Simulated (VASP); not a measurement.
# Cr (Fm-3m) in VASP: further runs

Cr is run at these levels: r2SCAN; tasks: single point.

Everything below comes from runs of VASP 6.6.1. Logs are shortened: lines on timing, memory, paths and dates and some standing lists are left out, and cuts for length are marked.

## Step 1: The cell of the first run

It takes space group Fm-3m (No. 225, cubic). The conventional cell has a = 3.598 Å, b = 3.598 Å, c = 3.598 Å, α = 90.00°, β = 90.00°, γ = 90.00°. Within 3.4 Å of Cr (site symmetry m-3m) lie 12 Cr at 2.54 Å.

## Step 2: Single point, r2SCAN

POSCAR

```
Cr
1.0
    0.0000000000      1.7991902427      1.7991902427
    1.7991902427      0.0000000000      1.7991902427
    1.7991902427      1.7991902427      0.0000000000
Cr
1
Direct
    0.0000000000      0.0000000000      0.0000000000
```

INCAR.step1

```
PREC = Accurate
ENCUT = 550
ISMEAR = -1
SIGMA = 0.1
LREAL = False
LASPH = True
NELM = 120
NBANDS = 12
GGA = PE
ALGO = Normal
EDIFF = 1E-5
LWAVE = True
LCHARG = False
GGA_COMPAT = False
```

INCAR.step2

```
PREC = Accurate
ENCUT = 550
EDIFF = 1E-6
ISMEAR = -1
SIGMA = 0.1
LREAL = False
LASPH = True
NELM = 120
ALGO = Normal
ISIF = 2
LWAVE = False
LCHARG = True
METAGGA = R2SCAN
LMIXTAU = True
LELF = True
LVHAR = True
NBANDS = 12
ISTART = 1
GGA_COMPAT = False
```

KPOINTS

```
Automatic mesh
0
Gamma
  8 8 8
```

Potentials or basis: VASP PAW PBE potentials, release 64 (Cr_pv).

Command:

```sh
$ cat potpaw_PBE.64/Cr_pv/POTCAR > POTCAR
$ cp INCAR.step1 INCAR
$ mpirun -np 1 vasp_std > vasp.out
$ cp INCAR.step2 INCAR
$ mpirun -np 1 vasp_std > vasp.out
```

OUTCAR:

```text
PREC = Accurate
   ENCUT = 550
   EDIFF = 1E-6
   ISMEAR = -1
   LREAL = False
   LASPH = True
   NELM = 120
   ISIF = 2
   METAGGA = R2SCAN
   ISTART = 1

 ion  position               nearest neighbor table
   1  0.000  0.000  0.000-

  LATTYP: Found a face centered cubic cell.
 ALAT       =     3.5983804854

  Lattice vectors:

 A1 = (   0.0000000000,   1.7991902427,   1.7991902427)
 A2 = (   1.7991902427,   0.0000000000,   1.7991902427)
 A3 = (   1.7991902427,   1.7991902427,   0.0000000000)

Analysis of symmetry for initial positions (statically):
=====================================================================
 Subroutine PRICEL returns:
 Original cell was already a primitive cell.

 Routine SETGRP: Setting up the symmetry group for a
 face centered cubic supercell.

 Subroutine GETGRP returns: Found 48 space group operations
 (whereof 48 operations were pure point group operations)
 out of a pool of 48 trial point group operations.

The static configuration has the point symmetry O_h .

Analysis of symmetry for dynamics (positions and initial velocities):
=====================================================================
 Subroutine PRICEL returns:
 Original cell was already a primitive cell.

 Routine SETGRP: Setting up the symmetry group for a
 face centered cubic supercell.

 Subroutine GETGRP returns: Found 48 space group operations
 (whereof 48 operations were pure point group operations)
 out of a pool of 48 trial point group operations.

The dynamic configuration has the point symmetry O_h .

 Subroutine INISYM returns: Found 48 space group operations
 (whereof 48 operations are pure point group operations),
 and found     1 'primitive' translations

----------------------------------------------------------------------------------------

                                     Primitive cell

  volume of cell :      11.6483

  direct lattice vectors                    reciprocal lattice vectors
     0.000000000  1.799190243  1.799190243    -0.277902797  0.277902797  0.277902797
     1.799190243  0.000000000  1.799190243     0.277902797 -0.277902797  0.277902797
     1.799190243  1.799190243  0.000000000     0.277902797  0.277902797 -0.277902797

  length of vectors
     2.544439243  2.544439243  2.544439243     0.481341763  0.481341763  0.481341763

  position of ions in fractional coordinates (direct lattice)
     0.000000000  0.000000000  0.000000000

[... 75 lines left out ...]
   EDIFF  = 0.1E-05   stopping-criterion for ELM
   LREAL  =      F    real-space projection
   EDIFFG = 0.1E-04   stopping-criterion for IOM
   NSW    =      0    number of steps for IOM
   IBRION =     -1    ionic relax: 0-MD 1-quasi-New 2-CG
   NFREE  =      0    steps in history (QN), initial steepest desc. (CG)
   ISIF   =      2    stress and relaxation
   ISYM   =      2    0-nonsym 1-usesym 2-fastsym
   POTIM  = 0.5000    time-step for ionic-motion
   TEBEG  =    0.0;   TEEND  =   0.0 temperature during run
   PSTRESS=    0.0 pullay stress
   NELECT =      12.0000    total number of electrons
   NUPDOWN=      -1.0000    fix difference up-down
   EMIN   =  10.00;   EMAX   =-10.00  energy-range for DOS
   EFERMI =   0.00;   METHOD = LEGACY
   ISMEAR =    -1;   SIGMA  =   0.10  broadening in eV -4-tet -1-fermi 0-gaus
   EFERMI_NEDOS =   21; number of points for ismear=-14 and -15
   IALGO  =     38    algorithm
   IMIX   =      4    mixing-type and parameters
     AMIX     =   0.40;   BMIX     =  1.00
     AMIX_MAG =   1.60;   BMIX_MAG =  1.00
  volume/ion in A,a.u.               =      11.65        78.61
  Fermi-wavevector in a.u.,A,eV,Ry     =   1.653414  3.124499 37.195286  2.733776
  Thomas-Fermi vector in A             =   2.741856
   LORBIT       =      0    0 simple, 1 ext, 2 COOP (PROOUT), +10 PAW based schemes
   METAGGA = R2SCAN    functional components
   LHFCALC =     F    Hartree Fock is set to
   AEXX    =    0.0000 exact exchange contribution
   IVDW    =     0    specifies the selected vdW correction
   LEPSILON=     F    determine dielectric tensor
   LRPA    =     F    only Hartree local field effects (RPA)
 non-spin polarized calculation
  energy-cutoff  :      550.00
  volume of cell :       11.65
 maximum number of plane-waves:       360
   NGX =  9   NGY =  9   NGZ =  9

 number of electron      12.0000009 magnetization

 Free energy of the ion-electron system (eV)
  ---------------------------------------------------
  ext. energy  EPLUGINS =         0.00000000
  ---------------------------------------------------
  free energy    TOTEN  =       -14.38385804 eV

  energy without entropy =      -14.32904373  energy(sigma->0) =      -14.35645089

 E-fermi :  10.5210     XC(G=0): -14.9148

 val. band max:       10.5049262712   @ k =   0.2500   0.1250   0.0000
 cond. band min:      10.5798710981   @ k =  -0.1250   0.1250   0.0000
 fundamental gap:      0.0749448269
 Fermi energy:        10.5210036304

 k-point     1 :       0.0000    0.0000    0.0000
  band No.  band energies     occupation
      1     -33.4345      2.00000
      2     -33.4345      2.00000
      3     -33.4345      2.00000
      4       2.4214      2.00000
      5      10.0546      1.98132
      6      10.0546      1.98132
      7      10.0546      1.98132
      8      12.1115      0.00000
      9      12.1115      0.00000
     10      14.0402      0.00000
     11      31.0639      0.00000
     12      37.3508      0.00000
[... 331 lines left out ...]
 k-point    24 :      -0.3750    0.2500    0.1250
  band No.  band energies     occupation
      1     -34.2374      2.00000
      2     -33.7978      2.00000
      3     -33.6301      2.00000
      4       7.4940      2.00000
      5       8.5405      2.00000
      6       9.6528      1.99966
      7      11.0613      0.00897
      8      13.0840      0.00000
      9      13.9620      0.00000
     10      16.6943      0.00000
     11      20.4700      0.00000
     12      27.9255      0.00000

 [... further k-points ...]
[... 5 lines left out ...]
  --------------------------------------------------------------------------------------
  -------------------------------------------------------------------------------------
  Total        0.0964255      0.0964255      0.0964255      0.0000000      0.0000000      0.0000000
  in kB       13.2629871     13.2629871     13.2629871      0.0000000      0.0000000      0.0000000
  external PRESSURE =      13.2629871 kB  Pullay stress =       0.0000000 kB

 VOLUME and BASIS-vectors are now :
 -----------------------------------------------------------------------------
  energy-cutoff  :      550.00
  volume of cell :       11.65
      direct lattice vectors                 reciprocal lattice vectors
     0.000000000  1.799190243  1.799190243    -0.277902797  0.277902797  0.277902797
     1.799190243  0.000000000  1.799190243     0.277902797 -0.277902797  0.277902797
     1.799190243  1.799190243  0.000000000     0.277902797  0.277902797 -0.277902797

 POSITION                                       TOTAL-FORCE (eV/Angst)
 -----------------------------------------------------------------------------------
      0.00000      0.00000      0.00000         0.000000      0.000000      0.000000
 -----------------------------------------------------------------------------------
    total drift:                                0.000000      0.000000      0.000000

  FREE ENERGIE OF THE ION-ELECTRON SYSTEM (eV)
  ---------------------------------------------------
  free  energy   TOTEN  =       -14.3838580387 eV

  energy  without entropy=      -14.3290437319  energy(sigma->0) =      -14.35645089
```

OSZICAR.step1:

```text
N       E                     dE             d eps       ncg     rms          rms(c)
DAV:   1     0.799010215543E+02    0.79901E+02   -0.73788E+03   696   0.124E+03
DAV:   2    -0.936058677396E+01   -0.89262E+02   -0.86076E+02   708   0.299E+02
DAV:   3    -0.107171619910E+02   -0.13566E+01   -0.13456E+01   792   0.425E+01
DAV:   4    -0.107237679285E+02   -0.66059E-02   -0.66055E-02   752   0.309E+00
DAV:   5    -0.107238442247E+02   -0.76296E-04   -0.76295E-04   772   0.301E-01    0.124E+01
DAV:   6    -0.917781646819E+01    0.15460E+01   -0.38345E+00   732   0.345E+01    0.173E+00
DAV:   7    -0.915958299345E+01    0.18233E-01   -0.53016E-02   712   0.323E+00    0.918E-01
DAV:   8    -0.914891509621E+01    0.10668E-01   -0.25753E-03   756   0.822E-01    0.140E-01
DAV:   9    -0.914882011160E+01    0.94985E-04   -0.50619E-04   704   0.366E-01    0.400E-02
DAV:  10    -0.914882549663E+01   -0.53850E-05   -0.79664E-06   624   0.352E-02
   1 F= -.91488255E+01 E0= -.91175991E+01  d E =-.624527E-01
```

It took 21 s on 1 thread of Intel Xeon 6975P-C, shared host; peak memory 0.13 GiB.

What came out:

| Property | Result |
| --- | --- |
| Free energy | -14.3839 eV |
| Pressure | 1.3 GPa |
| Band gap on the k mesh | zero (band 6 reaches 13.34 eV, above the bottom of band 7 at 10.05 eV) |

Levels at points of the mesh, in eV from the Fermi level:
| k point | band 4 | band 5 | band 6 | band 7 | band 8 | band 9 |
| --- | --- | --- | --- | --- | --- | --- |
| (0.00, 0.00, 0.00) | -8.10 | -0.47 | -0.47 | -0.47 | 1.59 | 1.59 |
| (0.50, 0.00, 0.00) | -4.23 | -0.49 | -0.49 | 0.70 | 2.74 | 2.74 |
| (0.50, 0.50, 0.00) | -4.34 | -3.55 | 2.82 | 2.99 | 2.99 | 3.45 |

Caveat: the k points lie up to 0.38 Å⁻¹ apart; the PAW data sets were made with another functional, which shifts forces and pressure a little; the run has no spin polarisation. Spin polarisation is off, so any magnetic state and its effect on volume and gap are missing.

## Step 3: Single point, r2SCAN

POSCAR

```
Cr
1.0
    0.0000000000      1.7991902402      1.7991902402
    1.7991902402      0.0000000000      1.7991902402
    1.7991902402      1.7991902402      0.0000000000
Cr
1
Direct
    0.0000000000      0.0000000000      0.0000000000
```

INCAR.step1

```
PREC = Accurate ; ENCUT = 520
ISMEAR = -1 ; SIGMA = 0.1
LREAL = False ; LASPH = True
NELM = 60 ; NBANDS = 12
GGA = PE ; ALGO = Normal
EDIFF = 1E-4 ; LWAVE = True
LCHARG = False
```

INCAR.step2

```
PREC = Accurate ; ENCUT = 520
EDIFF = 1E-6 ; ISMEAR = -1
SIGMA = 0.1 ; LREAL = False
LASPH = True ; NELM = 60
ALGO = Normal ; ISIF = 2
LWAVE = False ; LCHARG = False
METAGGA = R2SCAN ; LMIXTAU = True
NBANDS = 12 ; ISTART = 1
```

KPOINTS

```
regular mesh
0
Gamma
  15 15 15
```

Potentials or basis: VASP PAW PBE potentials, release 64 (Cr_pv).

Command:

```sh
$ cat potpaw_PBE.64/Cr_pv/POTCAR > POTCAR
$ cp INCAR.step1 INCAR
$ mpirun -np 1 vasp_std > vasp.out
$ cp INCAR.step2 INCAR
$ mpirun -np 1 vasp_std > vasp.out
```

OUTCAR:

```text
PREC = Accurate
   ENCUT = 520
   EDIFF = 1E-6
   ISMEAR = -1
   LREAL = False
   LASPH = True
   NELM = 60
   ISIF = 2
   METAGGA = R2SCAN
   ISTART = 1

 ion  position               nearest neighbor table
   1  0.000  0.000  0.000-

  LATTYP: Found a face centered cubic cell.
 ALAT       =     3.5983804804

  Lattice vectors:

 A1 = (   0.0000000000,   1.7991902402,   1.7991902402)
 A2 = (   1.7991902402,   0.0000000000,   1.7991902402)
 A3 = (   1.7991902402,   1.7991902402,   0.0000000000)

Analysis of symmetry for initial positions (statically):
=====================================================================
 Subroutine PRICEL returns:
 Original cell was already a primitive cell.

 Routine SETGRP: Setting up the symmetry group for a
 face centered cubic supercell.

 Subroutine GETGRP returns: Found 48 space group operations
 (whereof 48 operations were pure point group operations)
 out of a pool of 48 trial point group operations.

The static configuration has the point symmetry O_h .

Analysis of symmetry for dynamics (positions and initial velocities):
=====================================================================
 Subroutine PRICEL returns:
 Original cell was already a primitive cell.

 Routine SETGRP: Setting up the symmetry group for a
 face centered cubic supercell.

 Subroutine GETGRP returns: Found 48 space group operations
 (whereof 48 operations were pure point group operations)
 out of a pool of 48 trial point group operations.

The dynamic configuration has the point symmetry O_h .

 Subroutine INISYM returns: Found 48 space group operations
 (whereof 48 operations are pure point group operations),
 and found     1 'primitive' translations

----------------------------------------------------------------------------------------

                                     Primitive cell

[... 106 lines left out ...]
   IMIX   =      4    mixing-type and parameters
     AMIX     =   0.40;   BMIX     =  1.00
     AMIX_MAG =   1.60;   BMIX_MAG =  1.00
  volume/ion in A,a.u.               =      11.65        78.61
  Fermi-wavevector in a.u.,A,eV,Ry     =   1.653414  3.124499 37.195286  2.733776
  Thomas-Fermi vector in A             =   2.741856
   LORBIT       =      0    0 simple, 1 ext, 2 COOP (PROOUT), +10 PAW based schemes
   METAGGA = R2SCAN    functional components
   LHFCALC =     F    Hartree Fock is set to
   AEXX    =    0.0000 exact exchange contribution
   IVDW    =     0    specifies the selected vdW correction
   LEPSILON=     F    determine dielectric tensor
   LRPA    =     F    only Hartree local field effects (RPA)
 non-spin polarized calculation
  energy-cutoff  :      520.00
  volume of cell :       11.65
 maximum number of plane-waves:       331
   NGX =  9   NGY =  9   NGZ =  9

 number of electron      12.0000009 magnetization

 Free energy of the ion-electron system (eV)
  ---------------------------------------------------
  ext. energy  EPLUGINS =         0.00000000
  ---------------------------------------------------
  free energy    TOTEN  =       -14.37767703 eV

  energy without entropy =      -14.32360849  energy(sigma->0) =      -14.35064276

 E-fermi :  10.5763     XC(G=0): -14.9095

 val. band max:       10.5756802624   @ k =   0.2667   0.2000   0.0667
 cond. band min:      10.5957193849   @ k =   0.4667   0.0667   0.0000
 fundamental gap:      0.0200391225
 Fermi energy:        10.5763264393

 k-point     1 :       0.0000    0.0000    0.0000
  band No.  band energies     occupation
      1     -33.4047      2.00000
      2     -33.4047      2.00000
      3     -33.4047      2.00000
      4       2.4245      2.00000
      5      10.0745      1.98686
      6      10.0745      1.98685
      7      10.0745      1.98685
      8      12.1357      0.00000
      9      12.1357      0.00000
     10      14.0890      0.00000
     11      31.0641      0.00000
     12      37.3508      0.00000
[... 331 lines left out ...]
 k-point    24 :       0.2000    0.1333    0.0000
  band No.  band energies     occupation
      1     -33.6731      2.00000
      2     -33.4869      2.00000
      3     -33.4795      2.00000
      4       4.0280      2.00000
      5       9.1753      2.00000
      6      10.6467      0.66212
      7      10.7047      0.43375
      8      11.4235      0.00042
      9      12.4256      0.00000
     10      14.0868      0.00000
     11      31.0868      0.00000
     12      32.4071      0.00000

 [... further k-points ...]
[... 5 lines left out ...]
  --------------------------------------------------------------------------------------
  -------------------------------------------------------------------------------------
  Total        0.0557134      0.0557134      0.0557134     -0.0000000      0.0000000      0.0000000
  in kB        7.6631860      7.6631860      7.6631860     -0.0000000      0.0000000      0.0000000
  external PRESSURE =       7.6631860 kB  Pullay stress =       0.0000000 kB

 VOLUME and BASIS-vectors are now :
 -----------------------------------------------------------------------------
  energy-cutoff  :      520.00
  volume of cell :       11.65
      direct lattice vectors                 reciprocal lattice vectors
     0.000000000  1.799190240  1.799190240    -0.277902797  0.277902797  0.277902797
     1.799190240  0.000000000  1.799190240     0.277902797 -0.277902797  0.277902797
     1.799190240  1.799190240  0.000000000     0.277902797  0.277902797 -0.277902797

 POSITION                                       TOTAL-FORCE (eV/Angst)
 -----------------------------------------------------------------------------------
      0.00000      0.00000      0.00000         0.000000      0.000000      0.000000
 -----------------------------------------------------------------------------------
    total drift:                                0.000000      0.000000      0.000000

  FREE ENERGIE OF THE ION-ELECTRON SYSTEM (eV)
  ---------------------------------------------------
  free  energy   TOTEN  =       -14.3776770302 eV

  energy  without entropy=      -14.3236084874  energy(sigma->0) =      -14.35064276
```

OUTCAR.step1:

```text
PREC = Accurate
   ENCUT = 520
   ISMEAR = -1
   LREAL = False
   LASPH = True
   NELM = 60
[... 574 lines left out ...]
 POSITION                                       TOTAL-FORCE (eV/Angst)
 -----------------------------------------------------------------------------------
      0.00000      0.00000      0.00000         0.000000      0.000000      0.000000
 -----------------------------------------------------------------------------------
    total drift:                                0.000000      0.000000      0.000000

  FREE ENERGIE OF THE ION-ELECTRON SYSTEM (eV)
  ---------------------------------------------------
  free  energy   TOTEN  =        -9.1486760972 eV

  energy  without entropy=       -9.0910005635  energy(sigma->0) =       -9.11983833
```

OSZICAR.step1:

```text
N       E                     dE             d eps       ncg     rms          rms(c)
DAV:   1     0.808773087922E+02    0.80877E+02   -0.70347E+03  2880   0.120E+03
DAV:   2    -0.949231456543E+01   -0.90370E+02   -0.87107E+02  2912   0.296E+02
DAV:   3    -0.107141199579E+02   -0.12218E+01   -0.12144E+01  3292   0.411E+01
DAV:   4    -0.107203915698E+02   -0.62716E-02   -0.62714E-02  3116   0.298E+00
DAV:   5    -0.107204675111E+02   -0.75941E-04   -0.75941E-04  3212   0.300E-01    0.124E+01
DAV:   6    -0.917764234733E+01    0.15428E+01   -0.38533E+00  3040   0.348E+01    0.175E+00
DAV:   7    -0.915891265470E+01    0.18730E-01   -0.69061E-02  2952   0.383E+00    0.891E-01
DAV:   8    -0.914886175143E+01    0.10051E-01   -0.29455E-03  3172   0.841E-01    0.161E-01
DAV:   9    -0.914867255539E+01    0.18920E-03   -0.65677E-04  2924   0.420E-01    0.411E-02
DAV:  10    -0.914867609723E+01   -0.35418E-05   -0.11724E-05  1464   0.423E-02
   1 F= -.91486761E+01 E0= -.91198383E+01  d E =-.576755E-01
```

It took 2.1 min on 1 thread of Intel Xeon 8259CL, shared host; peak memory 0.14 GiB.

What came out:

```
Free energy            : -14.3777 eV
Pressure               : 0.8 GPa
Band gap on the k mesh : zero (band 6 reaches 13.36 eV, above the bottom of band 7 at 10.07 eV)
```

Caveat: the PAW data sets were made with another functional, which shifts forces and pressure a little; the run has no spin polarisation. Spin polarisation is off, so any magnetic state and its effect on volume and gap are missing.
